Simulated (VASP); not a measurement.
## In2SbN3: single point with PBE

In2SbN3:

```xyz
6
Lattice="1.7048 0.9842 8.9642 -1.7048 0.9842 8.9642 0.0000 -1.9685 8.9642" Properties=species:S:1:pos:R:3 pbc="T T T"
In    0.0000    0.0000   19.2875
In    0.0000    0.0000    7.6050
Sb    0.0000    0.0000   13.4463
N     0.0000    0.0000    0.0000
N     0.0000    0.0000   11.4101
N     0.0000    0.0000   15.4824
```

The cell was generated, and may not be a known phase.

- Program: VASP 6.6.1
- Task: single point
- Functional: PBE
- Potentials or basis: VASP PAW PBE potentials, release 64 (In_d, Sb, N)
- Cutoff: 600 eV
- k mesh: 4 × 4 × 4
- Occupations: gaussian, width 0.15 eV
- Spin: no spin polarisation
- Dipole correction: no
- Further INCAR settings: ALGO = Normal; EDIFF = 1e-06; NBANDS = 32

The pressure is 0.4 GPa, the largest force is 0.069 eV/Å and the band gap on the k mesh is zero (bands 23 and 24 overlap by 0.24 eV).

Forces on the atoms (eV/Å):
```
In   0.000  0.000  0.006
In   0.000  0.000 -0.006
Sb   0.000  0.000  0.000
N    0.000  0.000  0.000
N    0.000  0.000 -0.069
N    0.000  0.000  0.069
```

Stress tensor (GPa, compression positive):
```
0.11 0.00 0.00
0.00 0.11 0.00
0.00 0.00 0.88
```

Levels at points of the mesh, in eV from the Fermi level:
| k point | band 21 | band 22 | band 23 | band 24 | band 25 | band 26 |
| --- | --- | --- | --- | --- | --- | --- |
| (0.00, 0.00, 0.00) | -0.65 | -0.26 | -0.26 | 2.66 | 3.16 | 4.08 |
| (0.50, 0.00, 0.00) | -1.97 | -1.44 | -0.12 | 0.87 | 2.89 | 3.02 |
| (0.50, 0.50, 0.00) | -1.46 | -0.51 | -0.46 | -0.19 | 2.71 | 3.05 |
| (0.50, 0.50, 0.50) | -0.17 | -0.17 | 0.04 | 1.18 | 3.60 | 4.51 |

It took 6.1 min on 1 thread of Intel Xeon 8481C, on a shared host, peak memory 0.96 GiB.

Caveat: the k points lie up to 0.54 Å⁻¹ apart; semilocal functionals underestimate gaps, and a narrow one can read as zero; spin-orbit coupling is left out, which moves the levels of the heavy elements.
